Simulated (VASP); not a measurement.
# SnSe2 in VASP: single point with PBE

Aim: the single point of SnSe2 with PBE.

All numbers are computed with VASP 6.6.1; they aren't measurements. Logs are shortened: lines on timing, memory, paths and dates and some standing lists are left out, and cuts for length are marked.

### 1 The cell of the first run

The cell holds a sheet with vacuum, 3 atoms: a = 3.819 Å, b = 3.819 Å, c = 19.200 Å, α = 90.00°, β = 90.00°, γ = 120.00°.

### 2 Single point, PBE

Input file INCAR:

```
ALGO = Normal ; DIPOL = 0.5 0.5 0.500
EDIFF = 1E-6 ; ENCUT = 400
GGA = PE ; GGA_COMPAT = F
IDIPOL = 3 ; ISIF = 2
ISMEAR = 0 ; LASPH = T
LCHARG = F ; LDIPOL = T
LREAL = F ; LWAVE = F
NBANDS = 20 ; NELM = 120
NELMDL = -8 ; PREC = Accurate
SIGMA = 0.03
```

Input file KPOINTS:

```
k-points
0
Gamma
  12 12 1
```

Input file POSCAR:

```
SnSe2
1.0
    3.8187378311      0.0000000000      0.0000000000
   -1.9093689156      3.3071239721      0.0000000000
    0.0000000000      0.0000000000     19.2004548262
Se Sn
2 1
Direct
    0.3333333333      0.6666666667      0.4166567965
    0.6666666667      0.3333333333      0.5833432035
    0.0000000000      0.0000000000      0.5000000000
```

Potentials or basis: VASP PAW PBE potentials, release 64 (Se, Sn_d).

Started as:

```
> cat potpaw_PBE.64/Se/POTCAR potpaw_PBE.64/Sn_d/POTCAR > POTCAR
> mpirun -np 1 vasp_std > vasp.out
```

OUTCAR:

```text
EDIFF = 1E-6
   ENCUT = 400
   GGA = PE
   ISIF = 2
   ISMEAR = 0
   LASPH = T
   LREAL = F
   NELM = 120
   NELMDL = -8
   PREC = Accurate

 ion  position               nearest neighbor table
   1  0.333  0.667  0.417-   3 2.72   3 2.72   3 2.72
   2  0.667  0.333  0.583-   3 2.72   3 2.72   3 2.72
   3  0.000  0.000  0.500-   1 2.72   2 2.72   2 2.72   1 2.72   2 2.72   1 2.72

  LATTYP: Found a hexagonal cell.
 ALAT       =     3.8187378311
 C/A-ratio  =     5.0279583662

  Lattice vectors:

 A1 = (   3.8187378311,   0.0000000000,   0.0000000000)
 A2 = (  -1.9093689156,   3.3071239721,   0.0000000000)
 A3 = (   0.0000000000,   0.0000000000,  19.2004548262)

Analysis of symmetry for initial positions (statically):
=====================================================================
 Subroutine PRICEL returns:
 Original cell was already a primitive cell.

 Routine SETGRP: Setting up the symmetry group for a
 hexagonal supercell.

 Subroutine GETGRP returns: Found 12 space group operations
 (whereof 12 operations were pure point group operations)
 out of a pool of 24 trial point group operations.

The static configuration has the point symmetry D_3d.

Analysis of symmetry for dynamics (positions and initial velocities):
=====================================================================
 Subroutine PRICEL returns:
 Original cell was already a primitive cell.

 Routine SETGRP: Setting up the symmetry group for a
 hexagonal supercell.

 Subroutine GETGRP returns: Found 12 space group operations
 (whereof 12 operations were pure point group operations)
 out of a pool of 24 trial point group operations.

The dynamic configuration has the point symmetry D_3d.

 Subroutine INISYM returns: Found 12 space group operations
 (whereof 12 operations are pure point group operations),
 and found     1 'primitive' translations

----------------------------------------------------------------------------------------

                                     Primitive cell

  volume of cell :     242.4833

  direct lattice vectors                    reciprocal lattice vectors
     3.818737831  0.000000000  0.000000000     0.261866628  0.151188768  0.000000000
    -1.909368916  3.307123972  0.000000000     0.000000000  0.302377537  0.000000000
     0.000000000  0.000000000 19.200454826     0.000000000  0.000000000  0.052082100

  length of vectors
     3.818737831  3.818737831 19.200454826     0.302377537  0.302377537  0.052082100

  position of ions in fractional coordinates (direct lattice)
     0.333333333  0.666666667  0.416656796
     0.666666667  0.333333333  0.583343204
     0.000000000  0.000000000  0.500000000

  ion indices of the primitive-cell ions
   primitive index   ion index
                 1           1
                 2           2
                 3           3

----------------------------------------------------------------------------------------

 KPOINTS: k-points

Automatic generation of k-mesh.
 Grid dimensions read from file:
 generate k-points for:   12   12    1

 Generating k-lattice:

  Cartesian coordinates                     Fractional coordinates (reciprocal lattice)
     0.021822219  0.012599064  0.000000000     0.083333333  0.000000000  0.000000000
     0.000000000  0.025198128  0.000000000     0.000000000  0.083333333  0.000000000
     0.000000000  0.000000000  0.052082100     0.000000000  0.000000000  1.000000000

  Length of vectors
     0.025198128  0.025198128  0.052082100

  Shift w.r.t. Gamma in fractional coordinates (k-lattice)
     0.000000000  0.000000000  0.000000000

 Subroutine IBZKPT returns following result:
 ===========================================

 Found     19 irreducible k-points:

 Following reciprocal coordinates:
            Coordinates               Weight
  0.000000  0.000000  0.000000      1.000000
  0.083333 -0.000000  0.000000      6.000000
  0.166667  0.000000  0.000000      6.000000
  0.250000 -0.000000  0.000000      6.000000
  0.333333  0.000000  0.000000      6.000000
  0.416667 -0.000000  0.000000      6.000000
[... 11 lines left out ...]
  0.333333  0.250000  0.000000     12.000000
  0.333333  0.333333  0.000000      2.000000
   k-points           NKPTS =     19   k-points in BZ     NKDIM =     19   number of bands    NBANDS=     20
   number of dos      NEDOS =    301   number of ions     NIONS =      3
   total plane-waves  NPLWV =  98784
   dimension x,y,z NGX =    28 NGY =   28 NGZ =  126
   dimension x,y,z NGXF=    56 NGYF=   56 NGZF=  252
   ions per type =               2   1
   NGX,Y,Z   is equivalent  to a cutoff of  12.19, 12.19, 10.91 a.u.
   NGXF,Y,Z  is equivalent  to a cutoff of  24.38, 24.38, 21.82 a.u.
 SYSTEM =  unknown system
   PREC   = accura    normal or accurate (medium, high low for compatibility)
   ISTART =      0    job   : 0-new  1-cont  2-samecut
   ICHARG =      2    charge: 1-file 2-atom 10-const
   ISPIN  =      1    spin polarized calculation?
   LNONCOLLINEAR =      F non collinear calculations
   LSORBIT =      F    spin-orbit coupling
   LASPH  =      T    aspherical Exc in radial PAW
   ENCUT  =  400.0 eV  29.40 Ry    5.42 a.u.   6.23  6.23 31.31*2*pi/ulx,y,z
   NELM   =    120;   NELMIN=  2; NELMDL= -8     # of ELM steps
   EDIFF  = 0.1E-05   stopping-criterion for ELM
   LREAL  =      F    real-space projection
   EDIFFG = 0.1E-04   stopping-criterion for IOM
   NSW    =      0    number of steps for IOM
   IBRION =     -1    ionic relax: 0-MD 1-quasi-New 2-CG
   NFREE  =      0    steps in history (QN), initial steepest desc. (CG)
   ISIF   =      2    stress and relaxation
   ISYM   =      2    0-nonsym 1-usesym 2-fastsym
   POTIM  = 0.5000    time-step for ionic-motion
   TEBEG  =    0.0;   TEEND  =   0.0 temperature during run
   PSTRESS=    0.0 pullay stress
   NELECT =      26.0000    total number of electrons
   NUPDOWN=      -1.0000    fix difference up-down
   EMIN   =  10.00;   EMAX   =-10.00  energy-range for DOS
   EFERMI =   0.00;   METHOD = LEGACY
   ISMEAR =     0;   SIGMA  =   0.03  broadening in eV -4-tet -1-fermi 0-gaus
   EFERMI_NEDOS =   21; number of points for ismear=-14 and -15
   IALGO  =     38    algorithm
   IMIX   =      4    mixing-type and parameters
     AMIX     =   0.40;   BMIX     =  1.00
     AMIX_MAG =   1.60;   BMIX_MAG =  1.00
  volume/ion in A,a.u.               =      80.83       545.45
  Fermi-wavevector in a.u.,A,eV,Ry     =   0.777748  1.469730  8.230046  0.604891
  Thomas-Fermi vector in A             =   1.880500
   LORBIT       =      0    0 simple, 1 ext, 2 COOP (PROOUT), +10 PAW based schemes
   GGA     = PE    functional components
   LHFCALC =     F    Hartree Fock is set to
   AEXX    =    0.0000 exact exchange contribution
   IVDW    =     0    specifies the selected vdW correction
   LEPSILON=     F    determine dielectric tensor
   LRPA    =     F    only Hartree local field effects (RPA)
 non-spin polarized calculation
 Gauss-broadening in eV      SIGMA  =   0.03
  energy-cutoff  :      400.00
  volume of cell :      242.48
 maximum number of plane-waves:      4455
 NGX is ok and might be reduce to    28

 dipolmoment           0.000000      0.000000      0.000000 electrons x Angstroem

 number of electron      26.0000015 magnetization

 dipolmoment           0.000000      0.000000     -0.000000 electrons x Angstroem

 Free energy of the ion-electron system (eV)
  ---------------------------------------------------
  ext. energy  EPLUGINS =         0.00000000
  ---------------------------------------------------
  free energy    TOTEN  =       -11.85169404 eV

  energy without entropy =      -11.85169404  energy(sigma->0) =      -11.85169404

 E-fermi :  -2.6028     XC(G=0):  -3.5754

 val. band max:       -2.7626592753   @ k =   0.0833  -0.0000   0.0000
 cond. band min:      -1.9880867490   @ k =   0.5000  -0.0000   0.0000
 fundamental gap:      0.7745725263
 Fermi energy:        -2.6027614194

 k-point     1 :       0.0000    0.0000    0.0000
  band No.  band energies     occupation
      1     -23.9267      2.00000
      2     -23.9267      2.00000
      3     -23.8865      2.00000
      4     -23.8770      2.00000
      5     -23.8770      2.00000
      6     -16.2906      2.00000
[... 12 lines left out ...]
     19       2.8912      0.00000
     20       3.7540      0.00000

 k-point     2 :       0.0833   -0.0000    0.0000
  band No.  band energies     occupation
      1     -23.9292      2.00000
      2     -23.9239      2.00000
      3     -23.8847      2.00000
      4     -23.8790      2.00000
      5     -23.8770      2.00000
      6     -16.2239      2.00000
[... 12 lines left out ...]
     19       2.9650      0.00000
     20       3.8952      0.00000

 k-point     3 :       0.1667    0.0000    0.0000
  band No.  band energies     occupation
      1     -23.9367      2.00000
      2     -23.9169      2.00000
      3     -23.8847      2.00000
      4     -23.8784      2.00000
      5     -23.8764      2.00000
      6     -16.0286      2.00000
[... 12 lines left out ...]
     19       3.3651      0.00000
     20       4.2292      0.00000

 k-point     4 :       0.2500   -0.0000    0.0000
  band No.  band energies     occupation
      1     -23.9484      2.00000
      2     -23.9091      2.00000
      3     -23.8908      2.00000
      4     -23.8738      2.00000
      5     -23.8703      2.00000
      6     -15.7219      2.00000
[... 314 lines left out ...]
 k-point    18 :       0.3333    0.2500    0.0000
  band No.  band energies     occupation
      1     -23.9510      2.00000
      2     -23.9247      2.00000
      3     -23.8870      2.00000
      4     -23.8730      2.00000
      5     -23.8553      2.00000
      6     -14.5823      2.00000
[... 12 lines left out ...]
     19       5.6949      0.00000
     20       5.8174      0.00000

 k-point    19 :       0.3333    0.3333    0.0000
  band No.  band energies     occupation
      1     -23.9382      2.00000
      2     -23.9382      2.00000
      3     -23.8793      2.00000
      4     -23.8793      2.00000
      5     -23.8562      2.00000
      6     -14.4025      2.00000
[... 12 lines left out ...]
     19       5.9701      0.00000
     20       5.9709      0.00000

------------------------ aborting loop because EDIFF is reached ----------------------------------------

 vacuum level on the upper side and lower side of the slab       (xc-potential included)        -0.139        -0.139

  FORCE on cell =-STRESS in cart. coord.  units (eV):
  Direction    XX          YY          ZZ          XY          YZ          ZX
  --------------------------------------------------------------------------------------
  -------------------------------------------------------------------------------------
  Total        0.9277851      0.9277851      0.3447921     -0.0000000      0.0000000      0.0000000
  in kB        6.1302210      6.1302210      2.2781698     -0.0000000      0.0000000      0.0000000
  external PRESSURE =       4.8462039 kB  Pullay stress =       0.0000000 kB

 VOLUME and BASIS-vectors are now :
 -----------------------------------------------------------------------------
  energy-cutoff  :      400.00
  volume of cell :      242.48
      direct lattice vectors                 reciprocal lattice vectors
     3.818737831  0.000000000  0.000000000     0.261866628  0.151188768  0.000000000
    -1.909368916  3.307123972  0.000000000     0.000000000  0.302377537  0.000000000
     0.000000000  0.000000000 19.200454826     0.000000000  0.000000000  0.052082100

 POSITION                                       TOTAL-FORCE (eV/Angst)
 -----------------------------------------------------------------------------------
     -0.00000      2.20475      8.00000         0.000000      0.000000     -0.116460
      1.90937      1.10237     11.20045        -0.000000     -0.000000      0.116460
      0.00000      0.00000      9.60023         0.000000      0.000000      0.000000
 -----------------------------------------------------------------------------------
    total drift:                                0.000000     -0.000000      0.000000

  FREE ENERGIE OF THE ION-ELECTRON SYSTEM (eV)
  ---------------------------------------------------
  free  energy   TOTEN  =       -11.8516940385 eV

  energy  without entropy=      -11.8516940385  energy(sigma->0) =      -11.85169404

 vacuum level on the upper side and lower side of the slab         3.099         3.099
```

Run time: 3.4 min. Hardware: 1 thread of Intel Xeon 8481C, shared host; peak memory 0.3 GiB.

Results:

| Property | Result |
| --- | --- |
| Free energy | -11.8517 eV |
| Largest force | 0.116 eV/Å |
| Band gap on the k mesh | 0.77 eV (least direct gap 1.12 eV) |

Forces in eV/Å, atoms in the order of the input:
```
Se   0.000  0.000 -0.116
Se   0.000  0.000  0.116
Sn   0.000  0.000  0.000
```

Levels at points of the mesh, in eV from the valence-band top:
```
           k point  band 9  band 10  band 11  band 12  band 13  band 14  band 15  band 16  band 17  band 18
(0.00, 0.00, 0.00)   -1.19    -0.45    -0.45    -0.06    -0.06     1.61     3.13     4.64     4.64     5.54
(0.50, 0.00, 0.00)   -4.41    -2.35    -2.20    -0.76    -0.34     0.77     4.08     5.33     5.60     5.75
```

Caveat: semilocal functionals underestimate gaps, and a narrow one can read as zero; spin-orbit coupling is left out, which moves the levels of the heavy elements.
